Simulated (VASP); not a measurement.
# Sn2Te (P6/mmm) in VASP: notebook

The runs below take Sn2Te through single point, with PBE.

Everything below comes from runs of VASP 6.6.1. Logs are shortened: lines on timing, memory, paths and dates and some standing lists are left out, and cuts for length are marked.

## Step 1: The cell of the first run

The structure is hexagonal, space group P6/mmm (No. 191). The conventional cell has a = 5.114 Å, b = 5.114 Å, c = 4.004 Å, α = 90.00°, β = 90.00°, γ = 120.00°. Within 4.1 Å of Sn (site symmetry -6m2) lie 5 Sn at 2.95 to 4.00 Å and 6 Te at 3.57 Å. Within 4.7 Å of Te (site symmetry 6/mmm) lie 12 Sn at 3.57 Å and 2 Te at 4.00 Å.

The cell was generated, and may not be a known phase.

## Step 2: Single point, PBE

INCAR

```
PREC = Accurate
ENCUT = 500
EDIFF = 1E-6
ISMEAR = 0
SIGMA = 0.2
LREAL = F
LASPH = T
NELM = 120
ALGO = Normal
ISIF = 2
LWAVE = F
LCHARG = T
GGA = PE
LELF = T
LVHAR = T
NBANDS = 24
GGA_COMPAT = F
```

KPOINTS

```
Automatic mesh
0
Gamma
  5 5 4
```

POSCAR

```
Sn2Te
1.0
    5.1139935971      0.0000000031      0.0000000000
   -2.5569968012      4.4288483683      0.0000000000
    0.0000000000      0.0000000000      4.0035617731
Sn Te
2 1
Direct
    0.3333333333      0.6666666667      0.5000000000
    0.6666666667      0.3333333333      0.5000000000
    0.0000000000      0.0000000000      0.0000000000
```

Potentials or basis: VASP PAW PBE potentials, release 64 (Sn_d, Te).

On the command line:

```bash
> cat potpaw_PBE.64/Sn_d/POTCAR potpaw_PBE.64/Te/POTCAR > POTCAR
> mpirun -np 1 vasp_std > vasp.out
```

OUTCAR:

```text
PREC = Accurate
   ENCUT = 500
   EDIFF = 1E-6
   ISMEAR = 0
   LREAL = F
   LASPH = T
   NELM = 120
   ISIF = 2
   GGA = PE

 ion  position               nearest neighbor table
   1  0.333  0.667  0.500-   2 2.95   2 2.95   2 2.95   3 3.57   3 3.57   3 3.57   3 3.57   3 3.57
                             3 3.57
   2  0.667  0.333  0.500-   1 2.95   1 2.95   1 2.95   3 3.57   3 3.57   3 3.57   3 3.57   3 3.57
                             3 3.57
   3  0.000  0.000  0.000-   1 3.57   2 3.57   1 3.57   2 3.57   1 3.57   1 3.57   2 3.57   2 3.57
                             2 3.57   2 3.57   1 3.57   1 3.57

  LATTYP: Found a hexagonal cell.
 ALAT       =     5.1139935971
 C/A-ratio  =     0.7828640566

  Lattice vectors:

 A1 = (   5.1139935971,   0.0000000031,   0.0000000000)
 A2 = (  -2.5569968012,   4.4288483683,   0.0000000000)
 A3 = (   0.0000000000,   0.0000000000,   4.0035617731)

Analysis of symmetry for initial positions (statically):
=====================================================================
 Subroutine PRICEL returns:
 Original cell was already a primitive cell.

 Routine SETGRP: Setting up the symmetry group for a
 hexagonal supercell.

 Subroutine GETGRP returns: Found 24 space group operations
 (whereof 24 operations were pure point group operations)
 out of a pool of 24 trial point group operations.

The static configuration has the point symmetry D_6h.

Analysis of symmetry for dynamics (positions and initial velocities):
=====================================================================
 Subroutine PRICEL returns:
 Original cell was already a primitive cell.

 Routine SETGRP: Setting up the symmetry group for a
 hexagonal supercell.

 Subroutine GETGRP returns: Found 24 space group operations
 (whereof 24 operations were pure point group operations)
 out of a pool of 24 trial point group operations.

The dynamic configuration has the point symmetry D_6h.

 Subroutine INISYM returns: Found 24 space group operations
 (whereof 24 operations are pure point group operations),
 and found     1 'primitive' translations

----------------------------------------------------------------------------------------

                                     Primitive cell

  volume of cell :      90.6771

  direct lattice vectors                    reciprocal lattice vectors
     5.113993597  0.000000003  0.000000000     0.195541895  0.112896166  0.000000000
    -2.556996801  4.428848368  0.000000000    -0.000000000  0.225792332  0.000000000
     0.000000000  0.000000000  4.003561773     0.000000000  0.000000000  0.249777587

  length of vectors
     5.113993597  5.113993597  4.003561773     0.225792332  0.225792332  0.249777587

  position of ions in fractional coordinates (direct lattice)
     0.333333333  0.666666667  0.500000000
     0.666666667  0.333333333  0.500000000
     0.000000000  0.000000000  0.000000000

  ion indices of the primitive-cell ions
   primitive index   ion index
                 1           1
                 2           2
                 3           3

----------------------------------------------------------------------------------------

 KPOINTS: Automatic mesh

Automatic generation of k-mesh.
 Grid dimensions read from file:
 generate k-points for:    5    5    4

 Generating k-lattice:

  Cartesian coordinates                     Fractional coordinates (reciprocal lattice)
     0.039108379  0.022579233  0.000000000     0.200000000  0.000000000  0.000000000
    -0.000000000  0.045158466  0.000000000     0.000000000  0.200000000  0.000000000
     0.000000000  0.000000000  0.062444397     0.000000000  0.000000000  0.250000000

  Length of vectors
     0.045158466  0.045158466  0.062444397

  Shift w.r.t. Gamma in fractional coordinates (k-lattice)
     0.000000000  0.000000000  0.000000000

 Subroutine IBZKPT returns following result:
 ===========================================

 Found     15 irreducible k-points:

 Following reciprocal coordinates:
            Coordinates               Weight
  0.000000  0.000000  0.000000      1.000000
  0.200000 -0.000000  0.000000      6.000000
  0.400000  0.000000  0.000000      6.000000
  0.200000  0.200000  0.000000      6.000000
  0.400000  0.200000  0.000000      6.000000
  0.000000  0.000000  0.250000      2.000000
  0.200000 -0.000000  0.250000     12.000000
  0.400000  0.000000  0.250000     12.000000
  0.200000  0.200000  0.250000     12.000000
  0.400000  0.200000  0.250000     12.000000
  0.000000  0.000000  0.500000      1.000000
  0.200000 -0.000000  0.500000      6.000000
  0.400000  0.000000  0.500000      6.000000
  0.200000  0.200000  0.500000      6.000000
  0.400000  0.200000  0.500000      6.000000
   k-points           NKPTS =     15   k-points in BZ     NKDIM =     15   number of bands    NBANDS=     24
   number of dos      NEDOS =    301   number of ions     NIONS =      3
   total plane-waves  NPLWV =  48000
   dimension x,y,z NGX =    40 NGY =   40 NGZ =   30
   dimension x,y,z NGXF=    80 NGYF=   80 NGZF=   60
   ions per type =               2   1
   NGX,Y,Z   is equivalent  to a cutoff of  13.00, 13.00, 12.46 a.u.
   NGXF,Y,Z  is equivalent  to a cutoff of  26.01, 26.01, 24.91 a.u.
 SYSTEM =  unknown system
   PREC   = accura    normal or accurate (medium, high low for compatibility)
   ISTART =      0    job   : 0-new  1-cont  2-samecut
   ICHARG =      2    charge: 1-file 2-atom 10-const
   ISPIN  =      1    spin polarized calculation?
   LNONCOLLINEAR =      F non collinear calculations
   LSORBIT =      F    spin-orbit coupling
   LASPH  =      T    aspherical Exc in radial PAW
   ENCUT  =  500.0 eV  36.75 Ry    6.06 a.u.   9.32  9.32  7.30*2*pi/ulx,y,z
   NELM   =    120;   NELMIN=  2; NELMDL= -5     # of ELM steps
   EDIFF  = 0.1E-05   stopping-criterion for ELM
   LREAL  =      F    real-space projection
[... 7 lines left out ...]
   TEBEG  =    0.0;   TEEND  =   0.0 temperature during run
   PSTRESS=    0.0 pullay stress
   NELECT =      34.0000    total number of electrons
   NUPDOWN=      -1.0000    fix difference up-down
   EMIN   =  10.00;   EMAX   =-10.00  energy-range for DOS
   EFERMI =   0.00;   METHOD = LEGACY
   ISMEAR =     0;   SIGMA  =   0.20  broadening in eV -4-tet -1-fermi 0-gaus
   EFERMI_NEDOS =   21; number of points for ismear=-14 and -15
   IALGO  =     38    algorithm
   IMIX   =      4    mixing-type and parameters
     AMIX     =   0.40;   BMIX     =  1.00
     AMIX_MAG =   1.60;   BMIX_MAG =  1.00
  volume/ion in A,a.u.               =      30.23       203.97
  Fermi-wavevector in a.u.,A,eV,Ry     =   1.180507  2.230835 18.961041  1.393597
  Thomas-Fermi vector in A             =   2.316798
   LORBIT       =      0    0 simple, 1 ext, 2 COOP (PROOUT), +10 PAW based schemes
   GGA     = PE    functional components
   LHFCALC =     F    Hartree Fock is set to
   AEXX    =    0.0000 exact exchange contribution
   IVDW    =     0    specifies the selected vdW correction
   LEPSILON=     F    determine dielectric tensor
   LRPA    =     F    only Hartree local field effects (RPA)
 non-spin polarized calculation
 Gauss-broadening in eV      SIGMA  =   0.20
  energy-cutoff  :      500.00
  volume of cell :       90.68
 maximum number of plane-waves:      2354
 NGX is ok and might be reduce to    40

 number of electron      34.0000016 magnetization

 Free energy of the ion-electron system (eV)
  ---------------------------------------------------
  ext. energy  EPLUGINS =         0.00000000
  ---------------------------------------------------
  free energy    TOTEN  =       -10.55153567 eV

  energy without entropy =      -10.52424378  energy(sigma->0) =      -10.53788972

 E-fermi :   6.7632     XC(G=0):  -9.7804

 val. band max:        6.7338863419   @ k =   0.4000   0.2000   0.5000
 cond. band min:       6.9529313212   @ k =   0.4000   0.0000   0.2500
 fundamental gap:      0.2190449793
 Fermi energy:         6.7631644676

 k-point     1 :       0.0000    0.0000    0.0000
  band No.  band energies     occupation
      1     -14.8723      2.00000
      2     -14.7806      2.00000
      3     -14.7806      2.00000
      4     -14.7719      2.00000
      5     -14.7719      2.00000
      6     -14.6809      2.00000
[... 16 lines left out ...]
     23      12.3453      0.00000
     24      15.5789      0.00000

 k-point     2 :       0.2000   -0.0000    0.0000
  band No.  band energies     occupation
      1     -14.8702      2.00000
      2     -14.8076      2.00000
      3     -14.8061      2.00000
      4     -14.7839      2.00000
      5     -14.7735      2.00000
      6     -14.6819      2.00000
[... 16 lines left out ...]
     23      11.9514      0.00000
     24      15.0300      0.00000

 k-point     3 :       0.4000    0.0000    0.0000
  band No.  band energies     occupation
      1     -14.8714      2.00000
      2     -14.8441      2.00000
      3     -14.8407      2.00000
      4     -14.7889      2.00000
      5     -14.7588      2.00000
      6     -14.6978      2.00000
[... 16 lines left out ...]
     23      12.5728      0.00000
     24      13.5945      0.00000

 k-point     4 :       0.2000    0.2000    0.0000
  band No.  band energies     occupation
      1     -14.8735      2.00000
      2     -14.8400      2.00000
      3     -14.8314      2.00000
      4     -14.7897      2.00000
      5     -14.7591      2.00000
      6     -14.6969      2.00000
[... 16 lines left out ...]
     23      11.9561      0.00000
     24      14.0224      0.00000

 k-point     5 :       0.4000    0.2000    0.0000
  band No.  band energies     occupation
      1     -14.8855      2.00000
      2     -14.8449      2.00000
      3     -14.8444      2.00000
      4     -14.7934      2.00000
      5     -14.7433      2.00000
      6     -14.7130      2.00000
[... 208 lines left out ...]
 k-point    13 :       0.4000    0.0000    0.5000
  band No.  band energies     occupation
      1     -14.8622      2.00000
      2     -14.8430      2.00000
      3     -14.8237      2.00000
      4     -14.7993      2.00000
      5     -14.7689      2.00000
      6     -14.7044      2.00000
[... 16 lines left out ...]
     23      13.4612      0.00000
     24      15.2903      0.00000

 k-point    14 :       0.2000    0.2000    0.5000
  band No.  band energies     occupation
      1     -14.8649      2.00000
      2     -14.8278      2.00000
      3     -14.8239      2.00000
      4     -14.8004      2.00000
      5     -14.7683      2.00000
      6     -14.7039      2.00000
[... 16 lines left out ...]
     23      12.8928      0.00000
     24      15.1485      0.00000

 k-point    15 :       0.4000    0.2000    0.5000
  band No.  band energies     occupation
      1     -14.8829      2.00000
      2     -14.8354      2.00000
      3     -14.8273      2.00000
      4     -14.8049      2.00000
      5     -14.7524      2.00000
      6     -14.7202      2.00000
[... 16 lines left out ...]
     23      14.4283      0.00000
     24      15.5981      0.00000

------------------------ aborting loop because EDIFF is reached ----------------------------------------

  FORCE on cell =-STRESS in cart. coord.  units (eV):
  Direction    XX          YY          ZZ          XY          YZ          ZX
  --------------------------------------------------------------------------------------
  -------------------------------------------------------------------------------------
  Total        0.1236760      0.1236760     -0.1386681      0.0000000     -0.0000000     -0.0000000
  in kB        2.1852372      2.1852372     -2.4501326      0.0000000     -0.0000000     -0.0000000
  external PRESSURE =       0.6401139 kB  Pullay stress =       0.0000000 kB

 VOLUME and BASIS-vectors are now :
 -----------------------------------------------------------------------------
  energy-cutoff  :      500.00
  volume of cell :       90.68
      direct lattice vectors                 reciprocal lattice vectors
     5.113993597  0.000000003  0.000000000     0.195541895  0.112896166  0.000000000
    -2.556996801  4.428848368  0.000000000    -0.000000000  0.225792332  0.000000000
     0.000000000  0.000000000  4.003561773     0.000000000  0.000000000  0.249777587

 POSITION                                       TOTAL-FORCE (eV/Angst)
 -----------------------------------------------------------------------------------
     -0.00000      2.95257      2.00178         0.000000     -0.000000     -0.000000
      2.55700      1.47628      2.00178        -0.000000      0.000000      0.000000
      0.00000      0.00000      0.00000         0.000000     -0.000000     -0.000000
 -----------------------------------------------------------------------------------
    total drift:                               -0.000000      0.000000      0.000000

  FREE ENERGIE OF THE ION-ELECTRON SYSTEM (eV)
  ---------------------------------------------------
  free  energy   TOTEN  =       -10.5515356667 eV

  energy  without entropy=      -10.5242437783  energy(sigma->0) =      -10.53788972
```

Run time: 42 s. Hardware: 1 thread of Intel Xeon 8481C, shared host; peak memory 0.22 GiB.

Results:

```yaml
Free_energy: -10.5515 eV
Pressure: 0.1 GPa
Band_gap_on_the_k_mesh: zero (bands 17 and 18 overlap by 2.63 eV)
```

Levels at points of the mesh, in eV from the Fermi level:
| k point | band 14 | band 15 | band 16 | band 17 | band 18 | band 19 | band 20 | band 21 |
| --- | --- | --- | --- | --- | --- | --- | --- | --- |
| (0.00, 0.00, 0.00) | -2.49 | -2.49 | -1.77 | -1.77 | -1.54 | 3.21 | 3.41 | 5.34 |
| (0.00, 0.00, 0.50) | -1.77 | -1.37 | -1.37 | -1.34 | -0.97 | -0.97 | 1.49 | 1.78 |

Caveat: the k points lie up to 0.39 Å⁻¹ apart, too coarse for converged energies and pressures of a metal; spin-orbit coupling is left out, which moves the levels of the heavy elements.

## Step 3: Single point, PBE

This run uses another cell than the first one, of 29.60 Å³/atom.

INCAR

```
PREC = Accurate
ENCUT = 500
EDIFF = 1E-6
ISMEAR = 0
SIGMA = 0.2
LREAL = False
LASPH = True
NELM = 120
ALGO = Normal
ISIF = 2
LWAVE = False
LCHARG = True
GGA = PE
LELF = True
LVHAR = True
NBANDS = 24
GGA_COMPAT = False
```

KPOINTS

```
regular mesh
0
Gamma
  6 6 3
```

POSCAR

```
Sn2Te
1.0
    3.2552349735      0.0000000000      0.0000000000
   -1.6276174867      2.8191161823      0.0000000000
    0.0000000000      0.0000000000      9.6769268875
Sn Te
2 1
Direct
    0.0000000000      0.0000000000      0.3317691577
    0.0000000000      0.0000000000      0.6682308423
    0.0000000000      0.0000000000      0.0000000000
```

Potentials or basis: VASP PAW PBE potentials, release 64 (Sn_d, Te).

On the command line:

```bash
> cat potpaw_PBE.64/Sn_d/POTCAR potpaw_PBE.64/Te/POTCAR > POTCAR
> mpirun -np 1 vasp_std > vasp.out
```

Run time: 24 s. Hardware: 1 thread of Intel Xeon (Emerald Rapids), shared host; peak memory 0.2 GiB.

It converged, with:

| Item | Value |
| --- | --- |
| Free energy | -10.7111 eV |
| Pressure | 0.0 GPa |
| Largest force | 0.023 eV/Å |
| Band gap on the k mesh | zero (bands 17 and 18 overlap by 4.88 eV) |

Forces on the atoms (eV/Å):
```
Sn   0.000  0.000  0.023
Sn   0.000  0.000 -0.023
Te   0.000  0.000  0.000
```

Stress tensor (GPa, compression positive):
```
-0.21  0.00  0.00
 0.00 -0.21  0.00
 0.00  0.00  0.45
```

Levels at points of the mesh, in eV from the Fermi level:
```tsv
k point	band 15	band 16	band 17	band 18	band 19	band 20
(0.00, 0.00, 0.00)	-3.11	2.82	3.14	3.14	6.63	7.57
(0.50, 0.00, 0.00)	-3.81	-3.16	-1.28	0.24	0.52	3.69
```

Caveat: the k points lie up to 0.37 Å⁻¹ apart, too coarse for converged energies and pressures of a metal; spin-orbit coupling is left out, which moves the levels of the heavy elements.

The gap in the log of VASP goes by the Fermi energy; the results here count the filled bands.